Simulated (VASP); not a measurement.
Here is a VASP 6.6.1 calculation.

Contents of POSCAR:

```
Ba
1.0
    0.0000000000      3.1984730000      3.1984730000
    3.1984730000      0.0000000000      3.1984730000
    3.1984730000      3.1984730000      0.0000000000
Ba
1
Direct
    0.0000000000      0.0000000000      0.0000000000
```

File INCAR.step1:

```
  PREC = Accurate
  ENCUT = 550
  ISMEAR = 1
  SIGMA = 0.0115
  LREAL = F
  LASPH = T
  NELM = 120
  NBANDS = 11
  GGA = PE
  ALGO = Normal
  EDIFF = 1E-5
  LWAVE = T
  LCHARG = F
  GGA_COMPAT = F
```

Contents of INCAR.step2:

```
  PREC = Accurate
  ENCUT = 550
  EDIFF = 1E-6
  ISMEAR = 1
  SIGMA = 0.0115
  LREAL = F
  LASPH = T
  NELM = 120
  ALGO = Normal
  ISIF = 2
  LWAVE = F
  LCHARG = T
  METAGGA = R2SCAN
  LMIXTAU = T
  LELF = T
  LVHAR = T
  NBANDS = 11
  ISTART = 1
  GGA_COMPAT = F
```

The input KPOINTS:

```
Automatic mesh
0
Gamma
  7 7 7
```

Potentials or basis: VASP PAW PBE potentials, release 64 (Ba_sv).

The run is started by

```bash
$ cat potpaw_PBE.64/Ba_sv/POTCAR > POTCAR
$ cp INCAR.step1 INCAR
$ mpirun -np 1 vasp_std > vasp.out
$ cp INCAR.step2 INCAR
$ mpirun -np 1 vasp_std > vasp.out
```

Question: Estimate the pressure.

Answer: 0.3 GPa.

Caveat: the PAW data sets were made with another functional, which shifts forces and pressure a little.

Run time: the r2SCAN single point behind this took 2.1 min of wall time on one MPI rank of Intel Xeon 8259CL. The host was shared with other jobs.
